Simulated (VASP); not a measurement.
A run of VASP 6.6.1 is set up as follows.

File INCAR:

```
ALGO     = Normal         # electronic algorithm
EDIFF    = 1E-7           # SCF threshold, eV
EDIFFG   = -0.01          # ionic threshold
ENCUT    = 600            # plane-wave cutoff, eV
GGA      = PE             # functional
IBRION   = 2              # ionic algorithm
ISIF     = 3              # what is computed and relaxed
ISMEAR   = 0              # smearing method
LASPH    = T              # aspherical terms in the spheres
LCHARG   = F              # write CHGCAR
LREAL    = F              # projectors in reciprocal space
LWAVE    = F              # write WAVECAR
NELM     = 100            # most SCF steps
NSW      = 100            # ionic steps
PREC     = Accurate       # precision mode
SIGMA    = 0.1            # smearing width, eV
```

Contents of KPOINTS:

```
k-points
0
Gamma
  16 16 8
```

The input POSCAR:

```
SbAsN2
1.0
    2.9983136844      0.0000000000      0.0000000000
    0.0000000000      2.9983136844      0.0000000000
    0.0000000000      0.0000000000      6.4137391348
Sb As N
1 1 2
Direct
    0.0000000000      0.0000000000      0.0000000000
    0.5000000000      0.5000000000      0.5000000000
    0.5000000000      0.5000000000      0.8111424408
    0.5000000000      0.5000000000      0.1888575592
```

Potentials or basis: VASP PAW PBE potentials, release 64 (Sb, As, N).

Run with:

```bash
$ cat potpaw_PBE.64/Sb/POTCAR potpaw_PBE.64/As/POTCAR potpaw_PBE.64/N/POTCAR > POTCAR
$ mpirun -np 1 vasp_std > vasp.out
```

Question: What does it give for the space group after relaxing (to 0.1 Å)?

Answer: P4/mmm (No. 123).

Question: Estimate the relaxed volume.

Answer: 14.55 Å³/atom.

Question: Estimate the relaxed cell.

Answer: a = 3.030 Å, b = 3.030 Å, c = 6.339 Å, α = 90.00°, β = 90.00°, γ = 90.00°.

Final structure:
```yaml
crystal:
  lattice:
    - [3.03039, 0.00000, 0.00000]
    - [0.00000, 3.03039, 0.00000]
    - [0.00000, 0.00000, 6.33919]
  atoms:
    - { symbol: Sb, position: [0.00000, 0.00000, 0.00000] }
    - { symbol: As, position: [0.50000, 0.50000, 0.50000] }
    - { symbol: N, position: [0.50000, 0.50000, 0.81146] }
    - { symbol: N, position: [0.50000, 0.50000, 0.18854] }
```

Time and hardware: the PBE cell relaxation behind this (4 atoms in its input) took 4.8 min of wall time on one MPI rank of Intel Xeon 6975P-C (Granite Rapids). The host was shared with other jobs.
